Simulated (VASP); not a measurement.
A run of VASP 6.6.1:

File INCAR:

```
  ALGO = Normal
  EDIFF = 1E-6
  EDIFFG = -0.01
  ENCUT = 600
  GGA = PE
  IBRION = 2
  ISIF = 3
  ISMEAR = 0
  LASPH = True
  LCHARG = False
  LREAL = False
  LWAVE = False
  NELM = 60
  NSW = 100
  PREC = Accurate
  SIGMA = 0.1
```

Contents of KPOINTS:

```
k-points
0
Gamma
  12 12 4
```

Contents of POSCAR:

```
Hf3TiN4
1.0
    3.1133676000      0.0000000000      0.0000000000
   -1.5566838000      2.6962554000      0.0000000000
    0.0000000000      0.0000000000     10.7451938000
Hf Ti N
3 1 4
Direct
    0.6666667000      0.3333333000      0.5000000000
    0.3333333000      0.6666667000      0.7559590000
    0.3333333000      0.6666667000      0.2440410000
    0.6666667000      0.3333333000      0.0000000000
    0.0000000000      0.0000000000      0.6274940000
    0.0000000000      0.0000000000      0.1184420000
    0.0000000000      0.0000000000      0.8815580000
    0.0000000000      0.0000000000      0.3725060000
```

Potentials or basis: VASP PAW PBE potentials, release 64 (Hf_pv, Ti_sv, N).

Run with:

```console
$ cat potpaw_PBE.64/Hf_pv/POTCAR potpaw_PBE.64/Ti_sv/POTCAR potpaw_PBE.64/N/POTCAR > POTCAR
$ mpirun -np 1 vasp_std > vasp.out
```

Hardware: 1 thread of Intel(R) Xeon(R) Platinum 8488C (Sapphire Rapids), with other jobs on the host.

Q: Estimate the wall time of this run.

A: Run time: 21 min on 1 thread of Intel(R) Xeon(R) Platinum 8488C (Sapphire Rapids), on a shared host, peak memory 0.4 GiB. Counts: scf iterations 65, k points 57, ion steps 7.
